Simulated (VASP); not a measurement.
# Ge (P1) in VASP: single point with PBE

Aim: the single point of Ge with PBE.

All numbers are computed with VASP 6.6.1; they aren't measurements. Logs are shortened: lines on timing, memory, paths and dates and some standing lists are left out, and cuts for length are marked.

### Step 1. The cell of the first run

The typed cell holds 16 atoms: a = 8.136 Å, b = 8.136 Å, c = 8.136 Å, α = 60.00°, β = 60.00°, γ = 60.00°.

### Step 2. Single point, PBE

INCAR reads:

```
SYSTEM = Ge
PREC     = Accurate       ! precision mode
ENCUT    = 520            ! plane-wave cutoff, eV
EDIFF    = 1E-7           ! SCF threshold, eV
ISMEAR   = -1             ! smearing method
SIGMA    = 0.3            ! smearing width, eV
LREAL    = Auto         
LASPH    = .True.         ! aspherical terms in the spheres
NELM     = 60             ! most SCF steps
ALGO     = Normal         ! electronic algorithm
ISIF     = 2              ! what is computed and relaxed
LWAVE    = .False.        ! write WAVECAR
LCHARG   = .True.         ! write CHGCAR
GGA      = PE             ! functional
LELF     = .True.         ! ELF
LVHAR    = .True.       
NBANDS   = 126            ! bands
```

KPOINTS reads:

```
Automatic mesh
0
Gamma
  2 2 2
  0 0 0
```

POSCAR reads:

```
Ge
1.0
    0.0000000000      5.7528030000      5.7528030000
    5.7528030000      0.0000000000      5.7528030000
    5.7528030000      5.7528030000      0.0000000000
Ge
16
Direct
   -0.0073790116     -0.0749113085     -0.1219840137
    0.1047489372      0.0531045475      0.1140313687
    0.1018720787      0.1451553269      0.4159276791
    0.2298184033      0.2047175959      0.6493182541
   -0.0401108816      0.4234196791     -0.1056789186
    0.0947972667      0.5101947694      0.0712087655
    0.0048932668      0.4373433264      0.4999215165
    0.0514792528      0.6950264071      0.5525393447
    0.4738907277      0.0563551368     -0.0473160649
    0.5426050570      0.1616081760      0.1843796841
    0.5231971267     -0.0498974152      0.5708956138
    0.7974286622     -0.0030854524      0.6522124954
    0.5297852195      0.6267640314     -0.0071530348
    0.6889945649      0.5863489502      0.2128962177
    0.4306683194      0.4989306952      0.5137930153
    0.4090440782      0.6744799014      0.7337727365
```

Potentials or basis: VASP PAW PBE potentials, release 64 (Ge_d).

The run is started by

```sh
$ cat potpaw_PBE.64/Ge_d/POTCAR > POTCAR
$ mpirun -np 1 vasp_std > vasp.out
```

OUTCAR:

```text
SYSTEM = Ge
   PREC = Accurate
   ENCUT = 520
   EDIFF = 1E-7
   ISMEAR = -1
   LREAL = Auto
   LASPH = .True.
   NELM = 60
   ISIF = 2
   GGA = PE

 ion  position               nearest neighbor table
   1  0.993  0.925  0.878-  12 2.67   6 2.78  16 2.92
   2  0.105  0.053  0.114-   5 2.61   9 2.62   3 2.89
   3  0.102  0.145  0.416-   7 2.44  12 2.68   4 2.89   6 2.89   2 2.89
   4  0.230  0.205  0.649-   7 2.21  11 2.29   5 2.69   3 2.89
   5  0.960  0.423  0.894-   8 2.57   2 2.61   6 2.67   4 2.69  14 2.85  13 2.89
   6  0.095  0.510  0.071-   5 2.67  14 2.73   1 2.78   3 2.89
   7  0.005  0.437  0.500-   4 2.21   3 2.44   8 2.56
   8  0.051  0.695  0.553-  12 2.49   7 2.56   5 2.57  15 2.60
   9  0.474  0.056  0.953-  12 2.57   2 2.62  10 2.78
  10  0.543  0.162  0.184-  11 2.69   9 2.78
  11  0.523  0.950  0.571-   4 2.29  16 2.35  10 2.69  12 2.85
  12  0.797  0.997  0.652-   8 2.49   9 2.57   1 2.67   3 2.68  11 2.85
  13  0.530  0.627  0.993-  14 2.51  16 2.54   5 2.89
  14  0.689  0.586  0.213-  15 2.35  13 2.51   6 2.73   5 2.85
  15  0.431  0.499  0.514-  14 2.35   8 2.60  16 2.70
  16  0.409  0.674  0.734-  11 2.35  13 2.54  15 2.70   1 2.92

  LATTYP: Found a face centered cubic cell.
 ALAT       =    11.5056060000

  Lattice vectors:

 A1 = (   0.0000000000,   5.7528030000,   5.7528030000)
 A2 = (   5.7528030000,   0.0000000000,   5.7528030000)
 A3 = (   5.7528030000,   5.7528030000,   0.0000000000)

Analysis of symmetry for initial positions (statically):
=====================================================================
 Subroutine PRICEL returns:
 Original cell was already a primitive cell.

 Routine SETGRP: Setting up the symmetry group for a
 face centered cubic supercell.

 Subroutine GETGRP returns: Found  1 space group operations
 (whereof  1 operations were pure point group operations)
 out of a pool of 48 trial point group operations.

The static configuration has the point symmetry C_1 .

Analysis of symmetry for dynamics (positions and initial velocities):
=====================================================================
 Subroutine PRICEL returns:
 Original cell was already a primitive cell.

 Routine SETGRP: Setting up the symmetry group for a
 face centered cubic supercell.

 Subroutine GETGRP returns: Found  1 space group operations
 (whereof  1 operations were pure point group operations)
 out of a pool of 48 trial point group operations.

[... 114 lines left out ...]
   NSW    =      0    number of steps for IOM
   IBRION =     -1    ionic relax: 0-MD 1-quasi-New 2-CG
   NFREE  =      0    steps in history (QN), initial steepest desc. (CG)
   ISIF   =      2    stress and relaxation
   ISYM   =      2    0-nonsym 1-usesym 2-fastsym
   POTIM  = 0.5000    time-step for ionic-motion
   TEBEG  =    0.0;   TEEND  =   0.0 temperature during run
   PSTRESS=    0.0 pullay stress
   NELECT =     224.0000    total number of electrons
   NUPDOWN=      -1.0000    fix difference up-down
   EMIN   =  10.00;   EMAX   =-10.00  energy-range for DOS
   EFERMI =   0.00;   METHOD = LEGACY
   ISMEAR =    -1;   SIGMA  =   0.30  broadening in eV -4-tet -1-fermi 0-gaus
   EFERMI_NEDOS =   21; number of points for ismear=-14 and -15
   IALGO  =     38    algorithm
   IMIX   =      4    mixing-type and parameters
     AMIX     =   0.40;   BMIX     =  1.00
     AMIX_MAG =   1.60;   BMIX_MAG =  1.00
  volume/ion in A,a.u.               =      23.80       160.60
  Fermi-wavevector in a.u.,A,eV,Ry     =   1.371728  2.592190 25.601235  1.881638
  Thomas-Fermi vector in A             =   2.497399
   LORBIT       =      0    0 simple, 1 ext, 2 COOP (PROOUT), +10 PAW based schemes
   GGA     = PE    functional components
   LHFCALC =     F    Hartree Fock is set to
   AEXX    =    0.0000 exact exchange contribution
   IVDW    =     0    specifies the selected vdW correction
   LEPSILON=     F    determine dielectric tensor
   LRPA    =     F    only Hartree local field effects (RPA)
 non-spin polarized calculation
  energy-cutoff  :      520.00
  volume of cell :      380.78
 maximum number of plane-waves:     10272
 NGX is ok and might be reduce to    64

 number of electron     224.0000006 magnetization

 Free energy of the ion-electron system (eV)
  ---------------------------------------------------
  ext. energy  EPLUGINS =         0.00000000
  ---------------------------------------------------
  free energy    TOTEN  =       -64.57809744 eV

  energy without entropy =      -62.04000536  energy(sigma->0) =      -63.30905140

 E-fermi :   4.3138     XC(G=0):  -9.8879

 val. band max:        4.2861326545   @ k =   0.5000   0.0000   0.5000
 cond. band min:       4.3616039373   @ k =   0.0000   0.0000   0.0000
 fundamental gap:      0.0754712828
 Fermi energy:         4.3138280942

 k-point     1 :       0.0000    0.0000    0.0000
  band No.  band energies     occupation
      1     -20.6022      2.00000
      2     -20.5276      2.00000
      3     -20.4629      2.00000
      4     -20.4302      2.00000
      5     -20.4200      2.00000
      6     -20.4067      2.00000
[... 1005 lines left out ...]
    123       7.1500      0.00016
    124       7.2711      0.00010
 [bands above 124 left out]

------------------------ aborting loop because EDIFF is reached ----------------------------------------

  FORCE on cell =-STRESS in cart. coord.  units (eV):
  Direction    XX          YY          ZZ          XY          YZ          ZX
  --------------------------------------------------------------------------------------
  -------------------------------------------------------------------------------------
  Total        6.5523746      5.8370398      1.7979031     -2.5313035     -2.5945707      0.3046847
  in kB       27.5702559     24.5603603      7.5649902    -10.6508997    -10.9171077      1.2820138
  external PRESSURE =      19.8985355 kB  Pullay stress =       0.0000000 kB

 VOLUME and BASIS-vectors are now :
 -----------------------------------------------------------------------------
  energy-cutoff  :      520.00
  volume of cell :      380.78
      direct lattice vectors                 reciprocal lattice vectors
     0.000000000  5.752803000  5.752803000    -0.086914153  0.086914153  0.086914153
     5.752803000  0.000000000  5.752803000     0.086914153 -0.086914153  0.086914153
     5.752803000  5.752803000  0.000000000     0.086914153  0.086914153 -0.086914153

 POSITION                                       TOTAL-FORCE (eV/Angst)
 -----------------------------------------------------------------------------------
     10.37291     10.76141     11.03221        -0.026917      0.383273      0.182624
      0.96150      1.25860      0.90810        -0.195784     -0.054494     -0.104282
      3.22780      2.97880      1.42110        -1.154407     -0.303360     -0.271741
      4.91310      5.05750      2.49980         0.768512      2.545234     -0.230249
      7.58070     10.66691      7.95790         0.479957     -0.050489     -0.396537
      3.34470      0.95500      3.48040         0.093884      0.169966     -0.081427
[... 8 lines left out ...]
      5.82600      5.43330      5.34780         0.948100      0.492445     -1.342301
      8.10140      6.57440      6.23330        -0.575573     -0.296735     -1.707629
 -----------------------------------------------------------------------------------
    total drift:                                0.000496      0.001028      0.000495

  FREE ENERGIE OF THE ION-ELECTRON SYSTEM (eV)
  ---------------------------------------------------
  free  energy   TOTEN  =       -64.5780974357 eV

  energy  without entropy=      -62.0400053572  energy(sigma->0) =      -63.30905140
```

Wall time 26 min (1 thread of Intel Xeon 8481C, shared host); peak memory 0.68 GiB.

Results:

* Free energy: -64.5781 eV
* Pressure: 2.0 GPa
* Largest force: 3.954 eV/Å
* Band gap on the k mesh: zero (bands 112 and 113 overlap by 0.13 eV)

Forces on the atoms (eV/Å):
```
Ge  -0.027  0.383  0.183
Ge  -0.196 -0.054 -0.104
Ge  -1.154 -0.303 -0.272
Ge   0.769  2.545 -0.230
Ge   0.480 -0.050 -0.397
Ge   0.094  0.170 -0.081
Ge   1.434 -3.673  0.301
Ge  -0.329  0.079  0.441
Ge   0.247  0.485 -0.037
Ge  -0.175 -0.240 -0.085
Ge  -1.415  0.766  1.980
Ge   0.210 -0.496  0.021
Ge  -0.143  0.353 -0.235
Ge  -0.168 -0.159  1.567
Ge   0.948  0.492 -1.342
Ge  -0.576 -0.297 -1.708
```

Stress tensor (GPa, compression positive):
```
 2.76 -1.07  0.13
-1.07  2.46 -1.09
 0.13 -1.09  0.76
```

Levels at points of the mesh, in eV from the Fermi level:
| k point | band 108 | band 109 | band 110 | band 111 | band 112 | band 113 | band 114 | band 115 | band 116 | band 117 |
| --- | --- | --- | --- | --- | --- | --- | --- | --- | --- | --- |
| (0.00, 0.00, 0.00) | -0.83 | -0.73 | -0.48 | -0.46 | -0.09 | 0.05 | 0.18 | 0.33 | 0.79 | 0.94 |
| (0.50, 0.00, 0.00) | -0.97 | -0.81 | -0.76 | -0.55 | -0.25 | -0.14 | 0.23 | 0.60 | 0.78 | 0.93 |
| (0.00, 0.50, 0.00) | -1.10 | -0.98 | -0.68 | -0.47 | -0.31 | 0.08 | 0.18 | 0.65 | 0.74 | 1.24 |
| (0.00, 0.00, 0.50) | -0.94 | -0.68 | -0.44 | -0.35 | -0.13 | 0.06 | 0.39 | 0.86 | 1.13 | 1.39 |
| (0.50, 0.50, 0.50) | -0.90 | -0.66 | -0.39 | -0.26 | -0.23 | -0.15 | 0.44 | 0.47 | 0.67 | 1.09 |
| (0.50, 0.50, 0.00) | -1.15 | -0.64 | -0.58 | -0.21 | -0.05 | 0.07 | 0.46 | 0.51 | 0.69 | 1.17 |
| (0.00, 0.50, 0.50) | -0.99 | -0.64 | -0.27 | -0.27 | -0.11 | 0.24 | 0.53 | 0.74 | 0.93 | 1.33 |
| (0.50, 0.00, 0.50) | -1.03 | -0.91 | -0.46 | -0.32 | -0.03 | 0.19 | 0.53 | 0.74 | 1.23 | 1.43 |

Caveat: the k points lie up to 0.47 Å⁻¹ apart; the atoms stand as in a frame of molecular dynamics; so wide a smearing shifts energies and pressures; semilocal functionals underestimate gaps, and a narrow one can read as zero; forces of over 1 eV/Å act on the atoms, so gaps and moduli don't describe the material at rest.

The gap in the log of VASP goes by the Fermi energy; the results here count the filled bands.